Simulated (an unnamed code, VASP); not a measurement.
# Sr2Li3Mo: VASP beside the unnamed code

```
Li Sr Mo
1.0
     4.53127    0.00000    0.00000
    -2.26563    3.92419    0.00000
     0.00000    0.00000    7.68971
Li Sr Mo
3 2 1
Direct
  0.00000 0.00000 0.23098
  0.00000 0.00000 0.76902
  0.00000 0.00000 0.50000
  0.33333 0.66667 0.00000
  0.66667 0.33333 0.00000
  0.00000 0.00000 0.00000
```

Alike in both runs: task relaxation of cell and atoms; functional PBE; k mesh 6 × 6 × 2; occupations gaussian, width 0.1 eV; no spin polarisation.

|  | VASP | unnamed code |
| --- | --- | --- |
| version | VASP 6.6.1 | unnamed code |
| potentials or method | VASP PAW PBE potentials, release 64 (Li_sv, Sr_sv, Mo_sv) | scalar-relativistic, plane waves, PAW |
| plane-wave cutoff (eV) | 600 | 420 |
| valence electrons in the cell | 43 | 43 |

|  | VASP | unnamed code | unnamed code less VASP |
| --- | --- | --- | --- |
| gap on the k mesh at the Fermi level, each at its own relaxed structure (eV) | none | none | - |
| relaxed volume (Å³/atom) | 44.04 | 51.51 | +7.464 |
| relaxed length of the cell vector where the two differ most in proportion (Å) | 10.162 | 11.166 | +1.0036 |

A gap of «none» marks a metal or a gap that the smearing closes. One of these differences is far larger than is usual between the two programs; its cause wasn't traced.

The k mesh is coarse, so the values compare programs but aren't converged. Noted on VASP's run: the cutoff is under 1.25 times that of the potentials, so the pressure is a little rough; the volume moved by over 15 %.

Cost of the runs:

|  | VASP | unnamed code |
| --- | --- | --- |
| wall time | not given | 38 s |
| run on | 1 core | 1 thread |
| processor | Intel Xeon 6975P-C (Granite Rapids) | Intel Xeon 6975P-C (Granite Rapids) |
| launch command | `mpirun -np 1 vasp_std > vasp.out` | `dft run input.yaml --threads 1 --pin off --max-ram 2560MiB --backend cpu --events-out ev --progress --plain --runs-dir out` |

Each run was timed once on a shared host, so it is rough. The unnamed code's time covers its whole relaxation, of 13 steps. The unnamed code was a development build.
